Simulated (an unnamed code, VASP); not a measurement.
**SiF: VASP beside the unnamed code**

```
Si F
1.0
     3.98601    0.00000    0.00000
     0.00000    6.62006    0.00000
     0.00000    0.00000    6.39698
Si F
4 4
Cartesian
  0.0000 5.4120 0.4942
  1.9930 4.5181 5.9028
  1.9930 2.1020 5.9028
  0.0000 1.2081 0.4942
  0.0000 4.9281 2.0467
  1.9930 5.0020 4.3502
  1.9930 1.6181 4.3502
  0.0000 1.6919 2.0467
```

Alike in both runs: task relaxation of cell and atoms; functional PBE; k mesh 10 × 6 × 6; occupations gaussian, width 0.02 eV; no spin polarisation.

```csv
,VASP,unnamed code
version,VASP 6.6.1,unnamed code
potentials or method,"VASP PAW PBE potentials, release 64 (Si, F)","scalar-relativistic, plane waves, PAW"
plane-wave cutoff (eV),600,420
valence electrons in the cell,44,44
```

```tsv
	VASP	unnamed code	unnamed code less VASP
gap on the k mesh at the Fermi level, each at its own relaxed structure (eV)	0.44	0.46	+0.021
relaxed volume (Å³/atom)	21.27	21.88	+0.615
relaxed length of the cell vector where the two differ most in proportion (Å)	6.469	6.630	+0.1607
```

How long it took:

|  | VASP | unnamed code |
| --- | --- | --- |
| wall time | not given | 161 s |
| run on | 4 cores (one MPI rank each) | 1 thread |
| processor | virtual AMD Turin | Intel Xeon 6975P-C (Granite Rapids) |
| launch command | `mpirun -np 4 vasp_std > vasp.out` | `dft run input.yaml --threads 1 --pin off --max-ram 2560MiB --backend cpu --events-out ev --progress --plain --runs-dir out` |

Each run was timed once on a shared host, so it is rough. The unnamed code's time covers its whole relaxation, of 10 steps. The unnamed code was a development build. These times show the scale of the cost.
